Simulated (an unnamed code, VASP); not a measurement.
InSb3: VASP beside the unnamed code

INCAR

```
SYSTEM = InSb3
PREC     = Accurate       ! precision mode
ENCUT    = 520            ! plane-wave cutoff, eV
EDIFF    = 1E-7           ! SCF threshold, eV
ISMEAR   = 0              ! smearing method
SIGMA    = 0.15           ! smearing width, eV
LREAL    = .False.        ! projectors in reciprocal space
LASPH    = .True.         ! aspherical terms in the spheres
NELM     = 60             ! most SCF steps
ALGO     = Normal         ! electronic algorithm
ISIF     = 2              ! what is computed and relaxed
LWAVE    = .False.        ! write WAVECAR
LCHARG   = .False.        ! write CHGCAR
GGA      = PS             ! functional
IVDW     = 12             ! dispersion correction
NBANDS   = 22             ! bands
```

The input KPOINTS:

```
regular mesh
0
Gamma
  12 12 12
  0 0 0
```

The input POSCAR:

```
InSb3
1.0
    0.0000000000      3.6620664019      3.4972734138
    3.6620664019      0.0000000000      3.4972734138
    3.6620664019      3.6620664019      0.0000000000
In Sb
1 3
Direct
    0.0000000000      0.0000000000      0.0000000000
    0.2500000000      0.2500000000      0.2500000000
    0.7500000000      0.7500000000      0.7500000000
    0.5000000000      0.5000000000      0.5000000000
```

Input for the unnamed code:

```yaml
crystal:
  lattice:
    - [0.0, 3.6620664019, 3.4972734138]
    - [3.6620664019, 0.0, 3.4972734138]
    - [3.6620664019, 3.6620664019, 0.0]
  atoms:
    - { symbol: In, position: [0.0, 0.0, 0.0] }
    - { symbol: Sb, position: [0.25, 0.25, 0.25] }
    - { symbol: Sb, position: [0.75, 0.75, 0.75] }
    - { symbol: Sb, position: [0.5, 0.5, 0.5] }
basis:
  ecutwfc: 420
kpoints:
  mp_grid: { grid: [12, 12, 12] }
hamiltonian:
  xc: pbesol
  dispersion: d3bj
scf:
  occupations: { method: gaussian, width: 0.15 }
output:
  forces: true
  stress: true
  eigenvalues: true
  write_density: true
  write_potential: true
  elf: true
  volumetric_format: npy
```

Change from the starting cell: strain -0.0450 x Voigt [0, 0, 1, 0, 0, 0], atoms carried along.

Alike in both runs: task single point; functional PBEsol; dispersion D3(BJ); k mesh 12 × 12 × 12; occupations gaussian, width 0.15 eV; no spin polarisation.

|  | VASP | unnamed code |
| --- | --- | --- |
| version | VASP 6.6.1 | unnamed code |
| potentials or method | VASP PAW PBE potentials, release 64 (In_d, Sb) | scalar-relativistic, plane waves, PAW |
| plane-wave cutoff (eV) | 520 | 420 |
| valence electrons in the cell | 28 | 58 |

The unnamed code gave:

```
gap on the k mesh at the Fermi level (eV)                     : none
pressure (GPa)                                                : 4.1
traceless stress, the component that is largest in VASP (GPa) : 0.67
```

Q: Which values does VASP return?

A: gap on the k mesh at the Fermi level (eV): none; pressure (GPa): 4.2; traceless stress, the component that is largest in VASP (GPa): 0.68.

VASP's potentials were made for PBE, not for PBEsol. A gap of «none» marks a metal or a gap that the smearing closes. VASP's potentials hold 28 valence electrons a cell and the unnamed code's 58, so a difference there can come from the potentials and not from the codes.

Neither program's run includes spin-orbit coupling.

How long it took:

- unnamed code: 11 s of wall time on 1 thread of an AMD EPYC 9R45 (Zen 5), started by `dft run input.yaml --threads 1 --pin off --max-ram 2560MiB --backend cpu --events-out ev --progress --plain --runs-dir out`.

Each run was timed once on a shared host, so it is rough. A time includes anything else that the run computed. The unnamed code was a development build. These times show the scale of the cost.
